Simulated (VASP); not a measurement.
## CuO: single point with PBE+U

CuO:

```
Cu O
1.0
     3.17550    0.00000    0.00000
     0.00000    3.17550    0.00000
     0.00000    0.00000    4.64953
Cu O
2 2
Direct
  0.00000 0.00000 0.00000
  0.50000 0.50000 0.00000
  0.50000 0.00000 0.26700
  0.00000 0.50000 0.73300
```

| Property | Result |
| --- | --- |
| Program | VASP 6.6.1 |
| Task | single point |
| Functional | PBE |
| Potentials or basis | VASP PAW PBE potentials, release 64 (Cu_sv_GW, O) |
| Cutoff | 820 eV |
| k mesh | 8 × 8 × 6 |
| Occupations | fermi-dirac, width 0.05 eV |
| Spin | no spin polarisation |
| Hubbard terms | Cu d U = 6.0 eV |

| Property | Result |
| --- | --- |
| Pressure | 13.6 GPa |
| Largest force | 0.962 eV/Å |
| Band gap on the k mesh | zero (bands 25 and 26 overlap by 1.34 eV) |

Forces in eV/Å, atoms in the order of the input:
```
Cu   0.000  0.000  0.000
Cu   0.000  0.000  0.000
O    0.000  0.000 -0.962
O    0.000  0.000  0.962
```

Stress tensor (GPa, compression positive):
```
25.29  0.00  0.00
 0.00 25.29  0.00
 0.00  0.00 -9.87
```

Levels at points of the mesh, in eV from the Fermi level:
| k point | band 22 | band 23 | band 24 | band 25 | band 26 | band 27 | band 28 | band 29 |
| --- | --- | --- | --- | --- | --- | --- | --- | --- |
| (0.00, 0.00, 0.00) | -1.13 | -1.11 | -0.11 | 0.54 | 0.54 | 1.76 | 7.02 | 11.84 |
| (0.50, 0.00, 0.00) | -2.74 | -0.35 | -0.35 | 0.04 | 0.04 | 5.90 | 5.90 | 11.27 |
| (0.50, 0.50, 0.00) | -2.01 | -1.68 | -1.68 | -0.80 | -0.80 | 6.19 | 6.19 | 9.94 |
| (0.00, 0.00, 0.50) | -0.98 | -0.98 | -0.67 | 0.34 | 0.34 | 3.34 | 6.20 | 11.82 |
| (0.50, 0.00, 0.50) | -2.85 | 0.07 | 0.07 | 0.08 | 0.08 | 5.78 | 5.78 | 10.26 |
| (0.50, 0.50, 0.50) | -2.06 | -2.01 | -2.01 | -0.64 | -0.64 | 7.13 | 7.13 | 9.92 |

Eigenvalues of the final occupation matrices:
```
    site  spin  trace               eigenvalues
site 1 d     1   4.55  0.88 0.88 0.93 0.93 0.93
site 1 d     2   4.55  0.88 0.88 0.93 0.93 0.93
site 2 d     1   4.55  0.88 0.88 0.93 0.93 0.93
site 2 d     2   4.55  0.88 0.88 0.93 0.93 0.93
```

It took 2.4 min on 1 thread of Intel(R) Xeon(R) 6975P-C (Granite Rapids), on a shared host, peak memory 0.32 GiB.

Caveat: the stress differs along the axes, from -10 to 25 GPa; U without spin polarisation on a metal has little footing.
